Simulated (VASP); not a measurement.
HfO2, 12 atoms in the cell. It takes space group Pca2_1 (No. 29, orthorhombic). The conventional cell has a = 5.181 Å, b = 4.976 Å, c = 4.996 Å, α = 90.00°, β = 90.00°, γ = 90.00°. Within 2.7 Å of Hf (site symmetry 1) lie 7 O at 2.01 to 2.25 Å. O (site symmetry 1) has 4 Hf at 2.08 to 2.25 Å and 7 O at 2.50 to 2.85 Å within 2.9 Å. Within 3.2 Å of O (site symmetry 1) lie 4 Hf at 2.01 to 3.03 Å and 10 O at 2.50 to 3.19 Å. 

* Program: VASP 6.6.1
* Task: single point
* Functional: LDA
* Potentials or basis: VASP PAW LDA potentials, release 64 (Hf_pv, O)
* Cutoff: 520 eV
* k mesh: 3 × 3 × 3
* Occupations: gaussian, width 0.01 eV
* Spin: no spin polarisation
* Dipole correction: no
* Further INCAR settings: ALGO = Normal; EDIFF = 1e-06; NBANDS = 56

Potentials or basis: VASP PAW LDA potentials, release 64 (Hf_pv, O).

Launch:

```bash
$ cat potpaw_LDA.64/Hf_pv/POTCAR potpaw_LDA.64/O/POTCAR > POTCAR
$ mpirun -np 1 vasp_std > vasp.out
```

Hardware: 1 thread of Intel Xeon 8481C (shared host).

**Question.** Estimate the wall time of this run.

**Answer.** It took 73 s on 1 thread of Intel Xeon 8481C, on a shared host, peak memory 0.21 GiB. Counts: scf iterations 14, k points 8.
